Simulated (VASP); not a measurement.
## HfSi2: relaxation of shape and atoms at fixed volume with PBE

The system is HfSi2.

```xyz
6
Lattice="1.7748 -6.8851 0.0000 1.7748 6.8851 0.0000 0.0000 0.0000 3.5406" Properties=species:S:1:pos:R:3 pbc="T T T"
Hf    1.7748   -5.4578    0.8851
Hf    1.7748    5.4578    2.6554
Si    1.7748   -0.7786    0.8851
Si    1.7748    0.7786    2.6554
Si    1.7748    3.4403    0.8851
Si    1.7748   -3.4403    2.6554
```

```
Program                : VASP 6.6.1
Task                   : relaxation of shape and atoms at fixed volume
Functional             : PBE
Potentials or basis    : VASP PAW PBE potentials, release 64 (Hf_pv, Si)
Cutoff                 : 500 eV
k mesh                 : 10 × 10 × 10
Occupations            : gaussian, width 0.1 eV
Spin                   : no spin polarisation
Dipole correction      : no
Further INCAR settings : ALGO = Normal; EDIFF = 1e-07; IBRION = 2; EDIFFG = -0.01; NSW = 50; ISIF = 4
```

```json
{"Energy gained by relaxing": "0.5 meV/atom", "Ionic steps": "5", "Pressure after relaxing": "21.2 GPa", "Largest force after relaxing": "0.009 eV/Å", "Band gap on the k mesh": "zero (bands 18 and 19 overlap by 1.45 eV)"}
```

Forces on the atoms (eV/Å):
```
Hf   0.000 -0.009  0.000
Hf   0.000  0.009  0.000
Si   0.000 -0.006  0.000
Si   0.000  0.006  0.000
Si   0.000 -0.009  0.000
Si   0.000  0.009  0.000
```

Stress tensor (GPa, compression positive):
```
21.17  0.00  0.00
 0.00 21.27  0.00
 0.00  0.00 21.15
```

Step by step:
| step | energy change (eV) | largest force (eV/Å) | pressure (GPa) | volume (Å³) |
| --- | --- | --- | --- | --- |
| 1 | 0.0000 | 0.1182 | 21.59 | 86.53 |
| 2 | -0.0023 | 0.0635 | 21.39 | 86.53 |
| 3 | -0.0027 | 0.0663 | 21.27 | 86.53 |
| 4 | -0.0031 | 0.0202 | 21.21 | 86.53 |
| 5 | -0.0032 | 0.0093 | 21.20 | 86.53 |

Final structure:
```
Hf Si
1.0
     1.77935   -6.84603    0.00000
     1.77935    6.84603    0.00000
     0.00000    0.00000    3.55174
Hf Si
2 4
Direct
  0.89700 0.10300 0.25000
  0.10300 0.89700 0.75000
  0.55729 0.44271 0.25000
  0.44271 0.55729 0.75000
  0.25006 0.74994 0.25000
  0.74994 0.25006 0.75000
```

Levels at points of the mesh, in eV from the Fermi level:
```tsv
k point	band 14	band 15	band 16	band 17	band 18	band 19	band 20	band 21	band 22
(0.00, 0.00, 0.00)	-2.91	-2.69	-2.66	-2.47	0.36	1.08	1.17	1.85	1.92
(0.50, 0.00, 0.00)	-3.05	-2.00	-1.75	-0.94	-0.65	-0.62	1.04	1.17	2.27
(0.50, 0.50, 0.00)	-3.17	-3.01	-2.17	-1.60	0.83	1.03	1.32	1.38	2.15
(0.00, 0.00, 0.50)	-3.00	-2.25	-2.25	-0.06	-0.06	0.59	0.59	1.80	1.80
(0.50, 0.00, 0.50)	-4.36	-3.47	-3.47	-2.74	-2.74	2.38	2.38	3.04	3.04
(0.50, 0.50, 0.50)	-3.49	-2.71	-2.71	-1.15	-1.15	0.29	0.29	2.71	2.71
```

Run time: 46 min on 1 thread of Oxide Virtual Turin-like Processor, on a shared host, peak memory 0.45 GiB.

Caveat: spin-orbit coupling is left out, which moves the levels of the heavy elements.
